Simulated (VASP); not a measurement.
A run of VASP 6.6.1 is set up as follows.

INCAR

```
ALGO = Normal
EDIFF = 1E-6
ENCUT = 520
ISIF = 2
ISMEAR = -1
LASPH = True
LCHARG = False
LREAL = False
LWAVE = False
NBANDS = 15
NELM = 100
PREC = Accurate
SIGMA = 0.08
```

Contents of KPOINTS:

```
k-points
0
Gamma
  11 11 15
```

The input POSCAR:

```
Li2Pd
1.0
    4.2267001844      0.0000000000      0.0000000000
   -2.1133500922      3.6604297339      0.0000000000
    0.0000000000      0.0000000000      2.6772620000
Li Pd
2 1
Direct
    0.3333333333      0.6666666667      0.5000000000
    0.6666666667      0.3333333333      0.5000000000
    0.0000000000      0.0000000000      0.0000000000
```

Potentials or basis: VASP PAW LDA potentials, release 64 (Li_sv, Pd).

Command:

```bash
$ cat potpaw_LDA.64/Li_sv/POTCAR potpaw_LDA.64/Pd/POTCAR > POTCAR
$ mpirun -np 1 vasp_std > vasp.out
```

Q: What does it give for the band gap on the k mesh?

A: Zero (bands 8 and 9 overlap by 2.35 eV).

Caveat: the cell differs from its parent crystal (zz strain of -2 %).

Timing: the LDA single point behind this (3 atoms in its input) took 58 s of wall time on one MPI rank of virtual AMD Turin. The host was shared with other jobs, which can slow a run.
